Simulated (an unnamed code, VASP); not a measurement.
# Zn3Sb4O6F6: VASP beside the unnamed code

```
Zn Sb O F
1.0
    -4.06455    4.06455    4.06455
     4.06455   -4.06455    4.06455
     4.06455    4.06455   -4.06455
Zn Sb O F
3 4 6 6
Cartesian
  4.0645 0.0000 0.0000
  0.0000 4.0645 0.0000
  0.0000 0.0000 4.0645
  -1.3264 1.3264 1.3264
  1.3264 1.3264 -1.3264
  1.3264 -1.3264 1.3264
  2.7381 2.7381 2.7381
  6.0871 0.0000 0.0000
  0.0000 2.0420 0.0000
  2.0420 0.0000 0.0000
  0.0000 6.0871 0.0000
  0.0000 0.0000 2.0420
  0.0000 0.0000 6.0871
  4.0645 0.0000 2.0323
  0.0000 4.0645 2.0323
  2.0323 4.0645 0.0000
  2.0323 0.0000 4.0645
  0.0000 2.0323 4.0645
  4.0645 2.0323 0.0000
```

Alike in both runs: functional PBE; k mesh 4 × 4 × 4; occupations fermi-dirac, width 0.02 eV; no spin polarisation.

The unnamed code relaxed the structure, and its values are those at the end. VASP's run is a single point on that final structure, the one shown.

|  | VASP | unnamed code |
| --- | --- | --- |
| version | VASP 6.6.1 | unnamed code |
| potentials or method | VASP PAW PBE potentials, release 64 (Zn, Sb, O, F) | plane-wave PAW, scalar-relativistic |
| plane-wave cutoff (eV) | 520 | 420 |
| valence electrons in the cell | 134 | 174 |

VASP gave:

| Item | Value |
| --- | --- |
| gap on the k mesh at the Fermi level (eV) | 2.78 |
| pressure (GPa) | 5.4 |
| rms of the force components (eV/Å) | 0.026 |

Q: Which values does the unnamed code return?

A: gap on the k mesh at the Fermi level (eV): 2.82; pressure (GPa): 5.2; rms of the force components (eV/Å): 0.001.

With one functional, cell and mesh, what is left measures potentials, basis and numerics. VASP's potentials hold 134 valence electrons a cell and the unnamed code's 174, so a difference there can come from the potentials and not from the codes. The unnamed code's warnings: stress scf threshold loose.

Neither program's run includes spin-orbit coupling.

Time and hardware:

|  | VASP | unnamed code |
| --- | --- | --- |
| wall time | not given | 41 s |
| run on | 1 core | 1 thread |
| processor | Intel Xeon Platinum 8488C (Sapphire Rapids) | AMD EPYC 9R14 (Zen 4) |
| launch command | `mpirun -np 1 vasp_std > vasp.out` | `dft run input.yaml --threads 1 --pin off --max-ram 3072MiB --backend cpu --events-out ev --progress --plain --runs-dir out` |

Each time is that of a single run on a host shared with other jobs, which can slow it. The unnamed code's time covers its whole relaxation, of 5 steps. The unnamed code was a development build. These times show the scale of the cost.
